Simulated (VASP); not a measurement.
# Mg (R-3m) in VASP: single point with PBEsol

Aim: the single point of Mg with PBEsol.

Everything below comes from runs of VASP 6.6.1. Logs are shortened: lines on timing, memory, paths and dates and some standing lists are left out, and cuts for length are marked.

**1. The cell of the first run**

It takes space group R-3m (No. 166, trigonal). The conventional cell has a = 4.114 Å, b = 4.114 Å, c = 2.634 Å, α = 90.00°, β = 90.00°, γ = 120.00°. Mg (site symmetry -3m) has 14 Mg at 2.53 to 2.95 Å within 3.3 Å.

**2. Single point, PBEsol (equal xy, yz and zx shear strains of +3 %)**

INCAR reads:

```
PREC = Accurate ; ENCUT = 600
EDIFF = 1E-6 ; ISMEAR = -1
SIGMA = 0.05 ; LREAL = F
LASPH = T ; NELM = 120
ALGO = Normal ; ISIF = 2
LWAVE = F ; LCHARG = T
GGA = PS ; LELF = T
LVHAR = T ; NBANDS = 7
GGA_COMPAT = F
```

KPOINTS reads:

```
regular mesh
0
Gamma
  16 16 16
```

POSCAR reads:

```
Mg
1.0
   -1.4322050000      1.4765000000      1.4765000000
    1.4765000000     -1.4322050000      1.4765000000
    1.4765000000      1.4765000000     -1.4322050000
Mg
1
Direct
    0.0000000000      0.0000000000      0.0000000000
```

Potentials or basis: VASP PAW PBE potentials, release 64 (Mg).

Started as:

```sh
> cat potpaw_PBE.64/Mg/POTCAR > POTCAR
> mpirun -np 1 vasp_std > vasp.out
```

OUTCAR:

```text
PREC = Accurate
   ENCUT = 600
   EDIFF = 1E-6
   ISMEAR = -1
   LREAL = F
   LASPH = T
   NELM = 120
   ISIF = 2
   GGA = PS

 ion  position               nearest neighbor table
   1  0.000  0.000  0.000-

  LATTYP: Found a trigonal (rhomboedric) cell.
 ALAT       =     2.5320575945
 COS(alpha) =    -0.3196300452

  Lattice vectors:

 A1 = (  -1.4322050000,   1.4765000000,   1.4765000000)
 A2 = (   1.4765000000,  -1.4322050000,   1.4765000000)
 A3 = (   1.4765000000,   1.4765000000,  -1.4322050000)

Analysis of symmetry for initial positions (statically):
=====================================================================
 Subroutine PRICEL returns:
 Original cell was already a primitive cell.

 Routine SETGRP: Setting up the symmetry group for a
 trigonal (rhombohedral) supercell.

 Subroutine GETGRP returns: Found 12 space group operations
 (whereof 12 operations were pure point group operations)
 out of a pool of 12 trial point group operations.

The static configuration has the point symmetry D_3d.

Analysis of symmetry for dynamics (positions and initial velocities):
=====================================================================
 Subroutine PRICEL returns:
 Original cell was already a primitive cell.

 Routine SETGRP: Setting up the symmetry group for a
 trigonal (rhombohedral) supercell.

 Subroutine GETGRP returns: Found 12 space group operations
 (whereof 12 operations were pure point group operations)
 out of a pool of 12 trial point group operations.

The dynamic configuration has the point symmetry D_3d.

 Subroutine INISYM returns: Found 12 space group operations
 (whereof 12 operations are pure point group operations),
 and found     1 'primitive' translations

----------------------------------------------------------------------------------------

                                     Primitive cell

  volume of cell :      12.8668

  direct lattice vectors                    reciprocal lattice vectors
    -1.432205000  1.476500000  1.476500000    -0.010013464  0.333782142  0.333782142
     1.476500000 -1.432205000  1.476500000     0.333782142 -0.010013464  0.333782142
     1.476500000  1.476500000 -1.432205000     0.333782142  0.333782142 -0.010013464

  length of vectors
     2.532057595  2.532057595  2.532057595     0.472145429  0.472145429  0.472145429

  position of ions in fractional coordinates (direct lattice)
     0.000000000  0.000000000  0.000000000

  ion indices of the primitive-cell ions
   primitive index   ion index
                 1           1

----------------------------------------------------------------------------------------

 KPOINTS: regular mesh

Automatic generation of k-mesh.
 Grid dimensions read from file:
 generate k-points for:   16   16   16

 Generating k-lattice:

  Cartesian coordinates                     Fractional coordinates (reciprocal lattice)
    -0.000625842  0.020861384  0.020861384     0.062500000  0.000000000  0.000000000
     0.020861384 -0.000625842  0.020861384     0.000000000  0.062500000  0.000000000
     0.020861384  0.020861384 -0.000625842     0.000000000  0.000000000  0.062500000

  Length of vectors
     0.029509089  0.029509089  0.029509089

  Shift w.r.t. Gamma in fractional coordinates (k-lattice)
     0.000000000  0.000000000  0.000000000

 Subroutine IBZKPT returns following result:
 ===========================================

 Found    417 irreducible k-points:

 Following reciprocal coordinates:
            Coordinates               Weight
  0.000000  0.000000  0.000000      1.000000
  0.062500  0.000000  0.000000      6.000000
  0.125000  0.000000  0.000000      6.000000
  0.187500  0.000000  0.000000      6.000000
  0.250000  0.000000  0.000000      6.000000
  0.312500  0.000000  0.000000      6.000000
[... 16 lines left out ...]
 -0.125000  0.062500  0.000000     12.000000
 -0.062500  0.062500  0.000000      6.000000
 [... further k-points ...]
   k-points           NKPTS =    417   k-points in BZ     NKDIM =    417   number of bands    NBANDS=      7
   number of dos      NEDOS =    301   number of ions     NIONS =      1
   total plane-waves  NPLWV =   8000
   dimension x,y,z NGX =    20 NGY =   20 NGZ =   20
   dimension x,y,z NGXF=    40 NGYF=   40 NGZF=   40
   ions per type =               1
   NGX,Y,Z   is equivalent  to a cutoff of  13.13, 13.13, 13.13 a.u.
   NGXF,Y,Z  is equivalent  to a cutoff of  26.26, 26.26, 26.26 a.u.
 SYSTEM =  unknown system
   PREC   = accura    normal or accurate (medium, high low for compatibility)
   ISTART =      0    job   : 0-new  1-cont  2-samecut
   ICHARG =      2    charge: 1-file 2-atom 10-const
   ISPIN  =      1    spin polarized calculation?
   LNONCOLLINEAR =      F non collinear calculations
   LSORBIT =      F    spin-orbit coupling
   LASPH  =      T    aspherical Exc in radial PAW
   ENCUT  =  600.0 eV  44.10 Ry    6.64 a.u.   5.06  5.06  5.06*2*pi/ulx,y,z
   NELM   =    120;   NELMIN=  2; NELMDL= -5     # of ELM steps
   EDIFF  = 0.1E-05   stopping-criterion for ELM
   LREAL  =      F    real-space projection
   EDIFFG = 0.1E-04   stopping-criterion for IOM
   NSW    =      0    number of steps for IOM
   IBRION =     -1    ionic relax: 0-MD 1-quasi-New 2-CG
   NFREE  =      0    steps in history (QN), initial steepest desc. (CG)
   ISIF   =      2    stress and relaxation
   ISYM   =      2    0-nonsym 1-usesym 2-fastsym
   POTIM  = 0.5000    time-step for ionic-motion
   TEBEG  =    0.0;   TEEND  =   0.0 temperature during run
   PSTRESS=    0.0 pullay stress
   NELECT =       2.0000    total number of electrons
   NUPDOWN=      -1.0000    fix difference up-down
   EMIN   =  10.00;   EMAX   =-10.00  energy-range for DOS
   EFERMI =   0.00;   METHOD = LEGACY
   ISMEAR =    -1;   SIGMA  =   0.05  broadening in eV -4-tet -1-fermi 0-gaus
   EFERMI_NEDOS =   21; number of points for ismear=-14 and -15
   IALGO  =     38    algorithm
   IMIX   =      4    mixing-type and parameters
     AMIX     =   0.40;   BMIX     =  1.00
     AMIX_MAG =   1.60;   BMIX_MAG =  1.00
  volume/ion in A,a.u.               =      12.87        86.83
  Fermi-wavevector in a.u.,A,eV,Ry     =   0.880227  1.663388 10.541795  0.774800
  Thomas-Fermi vector in A             =   2.000559
   LORBIT       =      0    0 simple, 1 ext, 2 COOP (PROOUT), +10 PAW based schemes
   GGA     = PS    functional components
   LHFCALC =     F    Hartree Fock is set to
   AEXX    =    0.0000 exact exchange contribution
   IVDW    =     0    specifies the selected vdW correction
   LEPSILON=     F    determine dielectric tensor
   LRPA    =     F    only Hartree local field effects (RPA)
 non-spin polarized calculation
  energy-cutoff  :      600.00
  volume of cell :       12.87
 maximum number of plane-waves:       444
   NGX = 11   NGY = 11   NGZ = 11

 number of electron       2.0000000 magnetization

 Free energy of the ion-electron system (eV)
  ---------------------------------------------------
  ext. energy  EPLUGINS =         0.00000000
  ---------------------------------------------------
  free energy    TOTEN  =        -0.52143062 eV

  energy without entropy =       -0.51913613  energy(sigma->0) =       -0.52028337

 E-fermi :   6.5159     XC(G=0): -10.5789

 val. band max:        6.5097654251   @ k =   0.3125   0.2500   0.1875
 cond. band min:       6.5204745660   @ k =   0.4375   0.4375   0.1875
 fundamental gap:      0.0107091409
 Fermi energy:         6.5159407778

 k-point     1 :       0.0000    0.0000    0.0000
  band No.  band energies     occupation
      1      -3.3331      2.00000
      2      23.4740      0.00000
      3      23.4740      0.00000
      4      24.3412      0.00000
      5      26.9836      0.00000
      6      26.9836      0.00000
      7      27.8882      0.00000

 k-point     2 :       0.0625    0.0000    0.0000
  band No.  band energies     occupation
      1      -3.2007      2.00000
      2      22.0514      0.00000
      3      22.8502      0.00000
      4      24.0380      0.00000
      5      26.1527      0.00000
      6      26.2650      0.00000
      7      28.7564      0.00000

 k-point     3 :       0.1250    0.0000    0.0000
  band No.  band energies     occupation
      1      -2.8054      2.00000
      2      19.2766      0.00000
      3      21.6534      0.00000
      4      23.6238      0.00000
      5      24.9225      0.00000
      6      26.0997      0.00000
      7      30.5540      0.00000

 k-point     4 :       0.1875    0.0000    0.0000
  band No.  band energies     occupation
      1      -2.1532      2.00000
      2      16.4335      0.00000
      3      20.4531      0.00000
      4      23.1615      0.00000
      5      23.8293      0.00000
      6      25.9365      0.00000
      7      30.8125      0.00000

 k-point     5 :       0.2500    0.0000    0.0000
  band No.  band energies     occupation
      1      -1.2537      2.00000
      2      13.7299      0.00000
      3      19.4100      0.00000
      4      22.7279      0.00000
      5      22.9382      0.00000
      6      25.6038      0.00000
      7      31.3740      0.00000
[... 161 lines left out ...]
 k-point    22 :      -0.1875    0.0625    0.0000
  band No.  band energies     occupation
      1      -2.3893      2.00000
      2      17.8309      0.00000
      3      20.4975      0.00000
      4      23.2850      0.00000
      5      24.1506      0.00000
      6      26.3335      0.00000
      7      29.8125      0.00000

 k-point    23 :      -0.1250    0.0625    0.0000
  band No.  band energies     occupation
      1      -2.9208      2.00000
      2      20.7082      0.00000
      3      21.8192      0.00000
      4      23.5921      0.00000
      5      24.8374      0.00000
      6      26.0813      0.00000
      7      28.8502      0.00000

 k-point    24 :      -0.0625    0.0625    0.0000
  band No.  band energies     occupation
      1      -3.1926      2.00000
      2      22.9325      0.00000
      3      23.2486      0.00000
      4      23.2569      0.00000
      5      25.3967      0.00000
      6      26.0530      0.00000
      7      28.8069      0.00000

 [... further k-points ...]
[... 5 lines left out ...]
  --------------------------------------------------------------------------------------
  -------------------------------------------------------------------------------------
  Total        4.9583668      4.9583668      4.9583668     -0.2887121     -0.2887121     -0.2887121
  in kB      617.4178794    617.4178794    617.4178794    -35.9505548    -35.9505548    -35.9505548
  external PRESSURE =     617.4178794 kB  Pullay stress =       0.0000000 kB

 VOLUME and BASIS-vectors are now :
 -----------------------------------------------------------------------------
  energy-cutoff  :      600.00
  volume of cell :       12.87
      direct lattice vectors                 reciprocal lattice vectors
    -1.432205000  1.476500000  1.476500000    -0.010013464  0.333782142  0.333782142
     1.476500000 -1.432205000  1.476500000     0.333782142 -0.010013464  0.333782142
     1.476500000  1.476500000 -1.432205000     0.333782142  0.333782142 -0.010013464

 POSITION                                       TOTAL-FORCE (eV/Angst)
 -----------------------------------------------------------------------------------
      0.00000      0.00000      0.00000         0.000000      0.000000      0.000000
 -----------------------------------------------------------------------------------
    total drift:                                0.000000      0.000000     -0.000000

  FREE ENERGIE OF THE ION-ELECTRON SYSTEM (eV)
  ---------------------------------------------------
  free  energy   TOTEN  =        -0.5214306162 eV

  energy  without entropy=       -0.5191361276  energy(sigma->0) =       -0.52028337
```

It took 38 s on 1 thread of Intel Xeon 8481C, shared host; peak memory 0.16 GiB.

What came out:

- Free energy: -0.5214 eV
- Pressure: 61.7 GPa
- Band gap on the k mesh: zero (bands 1 and 2 overlap by 5.06 eV)

Stress tensor (GPa, compression positive):
```
61.74 -3.60 -3.60
-3.60 61.74 -3.60
-3.60 -3.60 61.74
```

Caveat: the cell differs from its parent crystal (equal xy, yz and zx shear strains of +3 %); the cell stands under pressure; the PAW data sets were made with another functional, which shifts forces and pressure a little.
